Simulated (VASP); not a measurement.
# Hf4Si4O15 (a cell with a defect) in VASP: a series of runs

The runs below take Hf4Si4O15 (a cell with a defect) through single point, with LDA, PBE, r2SCAN.

Program: VASP 6.6.1. These are calculated values, not measurements. Logs are shortened: lines on timing, memory, paths and dates and some standing lists are left out, and cuts for length are marked.

## 1. The cell of the first run

The cell holds a defect, 23 atoms: a = 6.647 Å, b = 6.647 Å, c = 6.015 Å, α = 90.00°, β = 90.00°, γ = 90.00°.

## 2. Single point, LDA

File INCAR:

```
SYSTEM = Hf4Si4O15
  PREC = Accurate
  ENCUT = 520
  EDIFF = 1E-6
  ISMEAR = -1
  SIGMA = 0.01
  LREAL = .False.
  LASPH = .True.
  NELM = 120
  ALGO = Normal
  ISIF = 2
  LWAVE = .False.
  LCHARG = .False.
  NBANDS = 90
  GGA_COMPAT = .False.
```

File KPOINTS:

```
Automatic mesh
0
Gamma
  1 1 1
  0.25 0.25 0.25
```

File POSCAR:

```
Hf4Si4O15
1.0
    6.6465279200      0.0000000000      0.0000000000
    0.0000000000      6.6465279200      0.0000000000
    0.0000000000      0.0000000000      6.0147349600
Hf Si O
4 4 15
Direct
   -0.0002128200      0.0020223800     -0.0028096400
    0.5049269800      0.5019445400      0.5088256100
   -0.0088503300      0.5018154300      0.2378228800
    0.4987309000      0.0008150600      0.7535464100
    0.0294384300      0.5021644800      0.7289810200
    0.4988578900      0.0015748000      0.2534745200
   -0.0017350600      0.0014002200      0.4987581400
    0.4899944000      0.5008513400      0.0074902100
    0.0007048300      0.8167465000      0.3177155600
    0.4902847500      0.3187940400      0.8224770500
    0.6828865300      0.0022791100      0.0714188100
    0.3158720900      0.0016779400      0.0706638400
    0.8205035600      0.5021890000      0.5659536100
   -0.0002093000      0.1867272900      0.3181253300
    0.4920240700      0.6840448500      0.8238801400
    0.3122210400      0.5009675900      0.2002176700
    0.8133561300      0.0007072300      0.6802159500
    0.0018958400      0.6836362400      0.9274579500
    0.4973816900      0.1856481700      0.4361890100
    0.0051807300      0.3183878500      0.9243920600
    0.4978109000      0.8163883000      0.4349765700
    0.1827488800      0.0003909100      0.6805527600
    0.6779551700      0.4995022400      0.1826264100
```

Potentials or basis: VASP PAW LDA potentials, release 64 (Hf_pv, Si, O).

Run with:

```bash
cat potpaw_LDA.64/Hf_pv/POTCAR potpaw_LDA.64/Si/POTCAR potpaw_LDA.64/O/POTCAR > POTCAR
mpirun -np 1 vasp_std > vasp.out
```

OUTCAR:

```text
SYSTEM = Hf4Si4O15
   PREC = Accurate
   ENCUT = 520
   EDIFF = 1E-6
   ISMEAR = -1
   LREAL = .False.
   LASPH = .True.
   NELM = 120
   ISIF = 2

 ion  position               nearest neighbor table
   1  1.000  0.002  0.997-  12 2.15  20 2.15  11 2.15  18 2.16  22 2.26  17 2.27   9 2.29  14 2.29
                             7 3.00   7 3.02   3 3.62   4 3.63   3 3.63   4 3.64
   2  0.505  0.502  0.509-  13 2.13  21 2.14  19 2.15  10 2.25  15 2.25  16 2.26  23 2.27   8 3.00
                             8 3.02   5 3.43   3 3.62   4 3.63   4 3.64   3 3.78
   3  0.991  0.502  0.238-  23 2.11  16 2.15   9 2.15  14 2.15  18 2.22  20 2.25  13 2.28   5 2.97
                             5 3.07   2 3.62   1 3.62   1 3.63   2 3.78
   4  0.499  0.001  0.754-  17 2.14  22 2.15  15 2.15  10 2.15  12 2.26  19 2.27  11 2.27  21 2.27
                             6 3.01   6 3.01   1 3.63   2 3.63   1 3.64   2 3.64
   5  0.029  0.502  0.729-  13 1.70  20 1.70  18 1.71   3 2.97   3 3.07   2 3.43
   6  0.499  0.002  0.253-  12 1.64  11 1.64  19 1.64  21 1.65   4 3.01   4 3.01
   7  0.998  0.001  0.499-   9 1.64  14 1.64  22 1.64  17 1.64   1 3.00   1 3.02
   8  0.490  0.501  0.007-  23 1.63  15 1.64  10 1.64  16 1.66   2 3.00   2 3.02
   9  0.001  0.817  0.318-   7 1.64   3 2.15   1 2.29
  10  0.490  0.319  0.822-   8 1.64   4 2.15   2 2.25
  11  0.683  0.002  0.071-   6 1.64   1 2.15   4 2.27
  12  0.316  0.002  0.071-   6 1.64   1 2.15   4 2.26
  13  0.821  0.502  0.566-   5 1.70   2 2.13   3 2.28
  14  1.000  0.187  0.318-   7 1.64   3 2.15   1 2.29
  15  0.492  0.684  0.824-   8 1.64   4 2.15   2 2.25
  16  0.312  0.501  0.200-   8 1.66   3 2.15   2 2.26
  17  0.813  0.001  0.680-   7 1.64   4 2.14   1 2.27
  18  0.002  0.684  0.927-   5 1.71   1 2.16   3 2.22
  19  0.497  0.186  0.436-   6 1.64   2 2.15   4 2.27
  20  0.005  0.318  0.924-   5 1.70   1 2.15   3 2.25
  21  0.498  0.816  0.435-   6 1.65   2 2.14   4 2.27
  22  0.183  0.000  0.681-   7 1.64   4 2.15   1 2.26
  23  0.678  0.500  0.183-   8 1.63   3 2.11   2 2.27

  LATTYP: Found a simple tetragonal cell.
 ALAT       =     6.6465279200
 C/A-ratio  =     0.9049439094

  Lattice vectors:

 A1 = (   6.6465279200,   0.0000000000,   0.0000000000)
 A2 = (   0.0000000000,   6.6465279200,   0.0000000000)
 A3 = (   0.0000000000,   0.0000000000,   6.0147349600)

Analysis of symmetry for initial positions (statically):
=====================================================================
 Subroutine PRICEL returns:
 Original cell was already a primitive cell.

 Routine SETGRP: Setting up the symmetry group for a
 simple tetragonal supercell.

 Subroutine GETGRP returns: Found  1 space group operations
 (whereof  1 operations were pure point group operations)
 out of a pool of 16 trial point group operations.

The static configuration has the point symmetry C_1 .

Analysis of symmetry for dynamics (positions and initial velocities):
=====================================================================
 Subroutine PRICEL returns:
 Original cell was already a primitive cell.

 Routine SETGRP: Setting up the symmetry group for a
 simple tetragonal supercell.

 Subroutine GETGRP returns: Found  1 space group operations
 (whereof  1 operations were pure point group operations)
 out of a pool of 16 trial point group operations.

The dynamic configuration has the point symmetry C_1 .

 Subroutine INISYM returns: Found  1 space group operations
 (whereof  1 operations are pure point group operations),
 and found     1 'primitive' translations

----------------------------------------------------------------------------------------

                                     Primitive cell

  volume of cell :     265.7089

  direct lattice vectors                    reciprocal lattice vectors
     6.646527920  0.000000000  0.000000000     0.150454495  0.000000000  0.000000000
     0.000000000  6.646527920  0.000000000     0.000000000  0.150454495  0.000000000
     0.000000000  0.000000000  6.014734960     0.000000000  0.000000000  0.166258365

  length of vectors
     6.646527920  6.646527920  6.014734960     0.150454495  0.150454495  0.166258365

  position of ions in fractional coordinates (direct lattice)
     0.999787180  0.002022380  0.997190360
     0.504926980  0.501944540  0.508825610
     0.991149670  0.501815430  0.237822880
     0.498730900  0.000815060  0.753546410
     0.029438430  0.502164480  0.728981020
     0.498857890  0.001574800  0.253474520
[... 15 lines left out ...]
     0.182748880  0.000390910  0.680552760
     0.677955170  0.499502240  0.182626410

  ion indices of the primitive-cell ions
   primitive index   ion index
                 1           1
                 2           2
                 3           3
                 4           4
                 5           5
                 6           6
[... 15 lines left out ...]
                22          22
                23          23

----------------------------------------------------------------------------------------

 KPOINTS: Automatic mesh

Automatic generation of k-mesh.
 Grid dimensions read from file:
 generate k-points for:    1    1    1

 Generating k-lattice:

  Cartesian coordinates                     Fractional coordinates (reciprocal lattice)
     0.150454495  0.000000000  0.000000000     1.000000000  0.000000000  0.000000000
     0.000000000  0.150454495  0.000000000     0.000000000  1.000000000  0.000000000
     0.000000000  0.000000000  0.166258365     0.000000000  0.000000000  1.000000000

  Length of vectors
     0.150454495  0.150454495  0.166258365

  Shift w.r.t. Gamma in fractional coordinates (k-lattice)
     0.250000000  0.250000000  0.250000000

 Subroutine IBZKPT returns following result:
 ===========================================

 Found      4 irreducible k-points:

 Following reciprocal coordinates:
            Coordinates               Weight
  0.250000  0.250000  0.250000      2.000000
 -0.250000  0.250000  0.250000      2.000000
 -0.250000 -0.250000  0.250000      2.000000
  0.250000 -0.250000  0.250000      2.000000
   k-points           NKPTS =      4   k-points in BZ     NKDIM =      4   number of bands    NBANDS=     90
   number of dos      NEDOS =    301   number of ions     NIONS =     23
   total plane-waves  NPLWV = 120000
   dimension x,y,z NGX =    50 NGY =   50 NGZ =   48
   dimension x,y,z NGXF=   100 NGYF=  100 NGZF=   96
   ions per type =               4   4  15
   NGX,Y,Z   is equivalent  to a cutoff of  12.51, 12.51, 13.27 a.u.
   NGXF,Y,Z  is equivalent  to a cutoff of  25.01, 25.01, 26.53 a.u.
 SYSTEM =  Hf4Si4O15
   PREC   = accura    normal or accurate (medium, high low for compatibility)
   ISTART =      0    job   : 0-new  1-cont  2-samecut
   ICHARG =      2    charge: 1-file 2-atom 10-const
   ISPIN  =      1    spin polarized calculation?
   LNONCOLLINEAR =      F non collinear calculations
   LSORBIT =      F    spin-orbit coupling
   LASPH  =      T    aspherical Exc in radial PAW
   ENCUT  =  520.0 eV  38.22 Ry    6.18 a.u.  12.36 12.36 11.18*2*pi/ulx,y,z
   NELM   =    120;   NELMIN=  2; NELMDL= -5     # of ELM steps
   EDIFF  = 0.1E-05   stopping-criterion for ELM
   LREAL  =      F    real-space projection
   EDIFFG = 0.1E-04   stopping-criterion for IOM
   NSW    =      0    number of steps for IOM
   IBRION =     -1    ionic relax: 0-MD 1-quasi-New 2-CG
   NFREE  =      0    steps in history (QN), initial steepest desc. (CG)
   ISIF   =      2    stress and relaxation
   ISYM   =      2    0-nonsym 1-usesym 2-fastsym
   POTIM  = 0.5000    time-step for ionic-motion
   TEBEG  =    0.0;   TEEND  =   0.0 temperature during run
   PSTRESS=    0.0 pullay stress
   NELECT =     146.0000    total number of electrons
   NUPDOWN=      -1.0000    fix difference up-down
   EMIN   =  10.00;   EMAX   =-10.00  energy-range for DOS
   EFERMI =   0.00;   METHOD = LEGACY
   ISMEAR =    -1;   SIGMA  =   0.01  broadening in eV -4-tet -1-fermi 0-gaus
   EFERMI_NEDOS =   21; number of points for ismear=-14 and -15
   IALGO  =     38    algorithm
   IMIX   =      4    mixing-type and parameters
     AMIX     =   0.40;   BMIX     =  1.00
     AMIX_MAG =   1.60;   BMIX_MAG =  1.00
  volume/ion in A,a.u.               =      11.55        77.96
  Fermi-wavevector in a.u.,A,eV,Ry     =   1.340881  2.533899 24.462774  1.797963
  Thomas-Fermi vector in A             =   2.469159
   LORBIT       =      0    0 simple, 1 ext, 2 COOP (PROOUT), +10 PAW based schemes
   GGA     = CA    functional components
   LHFCALC =     F    Hartree Fock is set to
   AEXX    =    0.0000 exact exchange contribution
   IVDW    =     0    specifies the selected vdW correction
   LEPSILON=     F    determine dielectric tensor
   LRPA    =     F    only Hartree local field effects (RPA)
 non-spin polarized calculation
  energy-cutoff  :      520.00
  volume of cell :      265.71
 maximum number of plane-waves:      7149
 NGX is ok and might be reduce to    50
   NGX = 25   NGY = 25   NGZ = 23

 number of electron     145.9999987 magnetization

 Free energy of the ion-electron system (eV)
  ---------------------------------------------------
  ext. energy  EPLUGINS =         0.00000000
  ---------------------------------------------------
  free energy    TOTEN  =      -225.79197102 eV

  energy without entropy =     -225.79197102  energy(sigma->0) =     -225.79197102

 E-fermi :   4.5571     XC(G=0): -11.3038

 val. band max:        4.2127081811   @ k =  -0.2500  -0.2500   0.2500
 cond. band min:       7.4937090567   @ k =   0.2500  -0.2500   0.2500
 fundamental gap:      3.2810008756
 Fermi energy:         4.5570606131

 k-point     1 :       0.2500    0.2500    0.2500
  band No.  band energies     occupation
      1     -26.7776      2.00000
      2     -26.7315      2.00000
      3     -26.6827      2.00000
      4     -26.6771      2.00000
      5     -26.6519      2.00000
      6     -26.6028      2.00000
[... 77 lines left out ...]
     84       9.1971      0.00000
     85       9.4282      0.00000

 k-point     2 :      -0.2500    0.2500    0.2500
  band No.  band energies     occupation
      1     -26.7776      2.00000
      2     -26.7315      2.00000
      3     -26.6827      2.00000
      4     -26.6769      2.00000
      5     -26.6522      2.00000
      6     -26.6027      2.00000
[... 77 lines left out ...]
     84       9.2591      0.00000
     85       9.3659      0.00000

 k-point     3 :      -0.2500   -0.2500    0.2500
  band No.  band energies     occupation
      1     -26.7776      2.00000
      2     -26.7315      2.00000
      3     -26.6826      2.00000
      4     -26.6772      2.00000
      5     -26.6518      2.00000
      6     -26.6029      2.00000
[... 77 lines left out ...]
     84       9.2551      0.00000
     85       9.3668      0.00000

 k-point     4 :       0.2500   -0.2500    0.2500
  band No.  band energies     occupation
      1     -26.7776      2.00000
      2     -26.7315      2.00000
      3     -26.6828      2.00000
      4     -26.6768      2.00000
      5     -26.6522      2.00000
      6     -26.6027      2.00000
[... 77 lines left out ...]
     84       9.2011      0.00000
     85       9.4185      0.00000
 [bands above 85 left out]

------------------------ aborting loop because EDIFF is reached ----------------------------------------

  FORCE on cell =-STRESS in cart. coord.  units (eV):
  Direction    XX          YY          ZZ          XY          YZ          ZX
  --------------------------------------------------------------------------------------
  -------------------------------------------------------------------------------------
  Total      -22.1601655    -23.6774335    -26.9428095     -0.0017023      0.0808810      2.0954099
  in kB     -133.6218314   -142.7706860   -162.4603188     -0.0102648      0.4876978     12.6349465
  external PRESSURE =    -146.2842788 kB  Pullay stress =       0.0000000 kB

 VOLUME and BASIS-vectors are now :
 -----------------------------------------------------------------------------
  energy-cutoff  :      520.00
  volume of cell :      265.71
      direct lattice vectors                 reciprocal lattice vectors
     6.646527920  0.000000000  0.000000000     0.150454495  0.000000000  0.000000000
     0.000000000  6.646527920  0.000000000     0.000000000  0.150454495  0.000000000
     0.000000000  0.000000000  6.014734960     0.000000000  0.000000000  0.166258365

 POSITION                                       TOTAL-FORCE (eV/Angst)
 -----------------------------------------------------------------------------------
      6.64511      0.01344      5.99784         0.078905     -0.026948     -0.024719
      3.35601      3.33619      3.06045         0.542844     -0.090742     -0.097639
      6.58770      3.33533      1.43044        -0.115469     -0.012122     -0.228000
      3.31483      0.00542      4.53238        -0.083954      0.066413      0.000220
      0.19566      3.33765      4.38463        -0.284355      0.010677      0.226866
      3.31567      0.01047      1.52458        -0.035897      0.021368     -0.000020
[... 15 lines left out ...]
      1.21465      0.00260      4.09334         0.052638      0.006586      0.214664
      4.50605      3.31996      1.09845         0.017574      0.032276      0.232875
 -----------------------------------------------------------------------------------
    total drift:                                0.001495      0.000835      0.000270

  FREE ENERGIE OF THE ION-ELECTRON SYSTEM (eV)
  ---------------------------------------------------
  free  energy   TOTEN  =      -225.7919710164 eV

  energy  without entropy=     -225.7919710164  energy(sigma->0) =     -225.79197102
```

Wall time 2.9 min (1 thread of Intel Xeon 8481C, shared host); peak memory 0.3 GiB.

What came out:

- Free energy: -225.7920 eV
- Pressure: -14.6 GPa
- Largest force: 0.559 eV/Å
- Band gap on the k mesh: 3.28 eV

Forces on the atoms (eV/Å):
```
Hf   0.079 -0.027 -0.025
Hf   0.543 -0.091 -0.098
Hf  -0.115 -0.012 -0.228
Hf  -0.084  0.066  0.000
Si  -0.284  0.011  0.227
Si  -0.036  0.021  0.000
Si   0.018  0.010  0.006
Si   0.015 -0.025  0.017
O   -0.054 -0.063 -0.226
O    0.026 -0.072 -0.214
O    0.046 -0.014 -0.233
O   -0.045 -0.013 -0.210
O   -0.113 -0.005 -0.292
O   -0.018  0.041 -0.221
O   -0.013  0.082 -0.256
O   -0.041  0.018  0.091
O   -0.044  0.019  0.225
O    0.047  0.079  0.208
O    0.025  0.043  0.202
O   -0.044 -0.074  0.346
O    0.023 -0.033  0.232
O    0.053  0.007  0.215
O    0.018  0.032  0.233
```

Caveat: spin-orbit coupling is left out, which moves the levels of the heavy elements.

## 3. Single point, PBE

File INCAR:

```
PREC = Accurate
ENCUT = 520
EDIFF = 1E-6
ISMEAR = -1
SIGMA = 0.01
LREAL = False
LASPH = True
NELM = 120
ALGO = Normal
ISIF = 2
LWAVE = False
LCHARG = False
GGA = PE
NBANDS = 90
GGA_COMPAT = False
```

KPOINTS is that of step 2.

File POSCAR:

```
Hf4Si4O15
1.0
    6.6465279200      0.0000000000      0.0000000000
    0.0000000000      6.6465279200      0.0000000000
    0.0000000000      0.0000000000      6.0147349600
Hf Si O
4 4 15
Direct
   -0.0070217113      0.0022163452     -0.0021291046
    0.4844663317      0.5014473783      0.5083176599
    0.0009355260      0.5024776906      0.2385315412
    0.4953780439      0.0007053307      0.7535161616
   -0.0365481050      0.5022873657      0.7310850818
    0.4940450171      0.0013646223      0.2534914689
   -0.0049451383      0.0021146379      0.4994928322
    0.5035675830      0.5010417529      0.0067055324
   -0.0063514365      0.8171713209      0.3186905180
    0.5016512441      0.3185840826      0.8221002310
    0.6776834543      0.0015380963      0.0716320840
    0.3104950472      0.0025732232      0.0709732021
    1.1717704482      0.5033882412      0.5655348112
   -0.0066488850      0.1874690086      0.3190897043
    0.5018779790      0.6845896165      0.8234231488
    0.3161852362      0.5000087324      0.1827959182
    0.8101568315      0.0003865176      0.6807272519
   -0.0071777326      0.6841390053      0.9290851612
    0.4946773774      0.1854464489      0.4360672611
   -0.0107750996      0.3185505313      0.9261508673
    0.4944757683      0.8163572117      0.4350156769
    0.1793337836      0.0014595591      0.6815031797
    0.6817052534      0.5009356825      0.1985572112
```

Potentials or basis: VASP PAW PBE potentials, release 64 (Hf_pv, Si, O).

Run with:

```bash
cat potpaw_PBE.64/Hf_pv/POTCAR potpaw_PBE.64/Si/POTCAR potpaw_PBE.64/O/POTCAR > POTCAR
mpirun -np 1 vasp_std > vasp.out
```

Run time: 2.7 min. Hardware: 1 thread of Intel Xeon 8481C, shared host; peak memory 0.37 GiB.

It converged, with:

```yaml
Free_energy: -206.7501 eV
Pressure: -4.0 GPa
Largest_force: 0.244 eV/Å
Band_gap_on_the_k_mesh: 3.46 eV
```

Forces in eV/Å, atoms in the order of the input:
```
Hf   0.049 -0.021  0.006
Hf  -0.026 -0.039 -0.040
Hf   0.102 -0.025 -0.079
Hf  -0.068  0.075  0.000
Si  -0.035  0.043 -0.079
Si  -0.023  0.020  0.002
Si   0.016 -0.019 -0.003
Si  -0.003 -0.020  0.016
O   -0.010 -0.114 -0.132
O   -0.007 -0.095 -0.117
O    0.122 -0.006 -0.152
O   -0.118 -0.025 -0.119
O    0.108 -0.041 -0.073
O   -0.007  0.108 -0.122
O   -0.022  0.075 -0.143
O   -0.198  0.018  0.142
O   -0.121  0.017  0.143
O   -0.062  0.088  0.033
O    0.012  0.142  0.124
O    0.036 -0.089  0.174
O    0.005 -0.119  0.144
O    0.140  0.012  0.114
O    0.108  0.017  0.160
```

Stress tensor (GPa, compression positive):
```
-3.37  0.00 -1.19
 0.00 -3.75  0.01
-1.19  0.01 -4.90
```

Levels at points of the mesh, in eV from the valence-band top:
| k point | band 69 | band 70 | band 71 | band 72 | band 73 | band 74 | band 75 | band 76 | band 77 | band 78 |
| --- | --- | --- | --- | --- | --- | --- | --- | --- | --- | --- |
| (0.25, 0.25, 0.25) | -2.22 | -2.13 | -2.03 | -1.79 | 0.00 | 3.50 | 3.70 | 3.84 | 4.04 | 4.14 |

Caveat: spin-orbit coupling is left out, which moves the levels of the heavy elements.

(Part 1 of 2 ends here.)
